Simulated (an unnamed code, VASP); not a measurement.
## Two plane-wave programs on K

File POSCAR:

```
K
1.0
    4.1919024040      0.0000000000      0.0000000000
    0.0000000000      4.3104394900      0.0000000000
    0.0000000000      0.0000000000      4.1919024040
K
1
Direct
    0.0000000000      0.0000000000      0.0000000000
```

Contents of INCAR.step1:

```
SYSTEM = K
  PREC = Accurate
  ENCUT = 520
  ISMEAR = 0
  SIGMA = 0.15
  LREAL = .FALSE.
  LASPH = .TRUE.
  NELM = 100
  NBANDS = 10
  GGA = PE
  ALGO = Normal
  EDIFF = 1E-4
  LWAVE = .TRUE.
  LCHARG = .FALSE.
```

File INCAR.step2:

```
SYSTEM = K
  PREC = Accurate
  ENCUT = 520
  EDIFF = 1E-6
  ISMEAR = 0
  SIGMA = 0.15
  LREAL = .FALSE.
  LASPH = .TRUE.
  NELM = 100
  ALGO = Normal
  ISIF = 2
  LWAVE = .FALSE.
  LCHARG = .FALSE.
  METAGGA = R2SCAN
  LMIXTAU = .TRUE.
  NBANDS = 10
  ISTART = 1
```

Contents of KPOINTS:

```
Automatic mesh
0
G
  10 10 10
  0 0 0
```

Input for the unnamed code:

```yaml
crystal:
  lattice:
    - [4.191902404, 0.0, 0.0]
    - [0.0, 4.31043949, 0.0]
    - [0.0, 0.0, 4.191902404]
  atoms:
    - { symbol: K, position: [0.0, 0.0, 0.0] }
basis:
  ecutwfc: 500
kpoints:
  mp_grid: { grid: [10, 10, 10] }
hamiltonian:
  xc: r2scan
scf:
  occupations: { method: gaussian, width: 0.15 }
output:
  forces: true
  stress: true
  eigenvalues: true
```

Change from the starting cell: normal strain along x -0.0275, normal strain along z -0.0275.

Alike in both runs: task single point; functional r2SCAN; k mesh 10 × 10 × 10; occupations gaussian, width 0.15 eV; no spin polarisation.

```csv
,VASP,unnamed code
version,VASP 6.6.1,unnamed code
potentials or method,"VASP PAW PBE potentials, release 64 (K_sv)","scalar-relativistic, plane waves, PAW"
plane-wave cutoff (eV),520,500
valence electrons in the cell,9,9
```

```tsv
	VASP	unnamed code	unnamed code less VASP
gap on the k mesh at the Fermi level (eV)	none	none	-
pressure (GPa)	0.1	0.2	+0.02
traceless stress, the component that is largest in VASP (GPa)	-0.21	-0.20	+0.001
```

VASP's potentials were made for PBE, not for r2SCAN. A gap of «none» marks a metal or a gap that the smearing closes.

Cost of the runs:

|  | unnamed code | VASP |
| --- | --- | --- |
| wall time | 2.6 s | not given |
| run on | 1 thread | 1 core |
| processor | AMD EPYC 9R45 (Zen 5) | Intel Xeon 6975P-C (Granite Rapids) |
| launch command | `dft run input.yaml --threads 1 --pin off --max-ram 2048MiB --backend cpu --events-out ev --progress --plain --runs-dir out` | `mpirun -np 1 vasp_std > vasp.out` |

Each time is that of a single run on a shared host, so it is rough. A run may also have computed things that aren't shown. The unnamed code was a development build. These times show the scale of the cost.
